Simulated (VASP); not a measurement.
Crystal: Cu.

```
Cu
1.0
     0.00000    1.80750    1.80750
     1.80750    0.00000    1.80750
     1.80750    1.80750    0.00000
Cu
1
Cartesian
  0.0000 0.0000 0.0000
```

| Quantity | Value |
| --- | --- |
| Program | VASP 6.6.1 |
| Task | relaxation of cell and atoms |
| Functional | LDA |
| Potentials or basis | VASP PAW LDA potentials, release 64 (Cu) |
| Cutoff | 600 eV |
| k mesh | 16 × 16 × 16 |
| Occupations | methfessel-paxton, width 0.05 eV |
| Spin | no spin polarisation |

At the start: pressure -11.6 GPa; volume 11.81 Å³/atom.

How do energy, volume and symmetry change on relaxing?

Over 3 steps the energy falls by 34.0 meV/atom and the volume is 10.95 Å³/atom (-7.3 %); space group Fm-3m (No. 225, to 0.1 Å) before and after.

The path:
| step | energy change (eV) | largest force (eV/Å) | pressure (GPa) | volume (Å³) |
| --- | --- | --- | --- | --- |
| 1 | 0.0000 | 0.0000 | -11.63 | 11.81 |
| 2 | -0.0170 | 0.0000 | 10.56 | 10.40 |
| 3 | -0.0340 | 0.0000 | -0.05 | 10.95 |

Final structure:
```
Cu
1.0
     0.00000    1.76238    1.76238
     1.76238    0.00000    1.76238
     1.76238    1.76238    0.00000
Cu
1
Direct
  0.00000 0.00000 0.00000
```

Cost: the LDA cell relaxation behind this needed 72 s (wall time) on one MPI rank of Intel Xeon (Emerald Rapids). Launch command: `mpirun -np 1 vasp_std > vasp.out`. The host was shared with other jobs, which can slow a run.
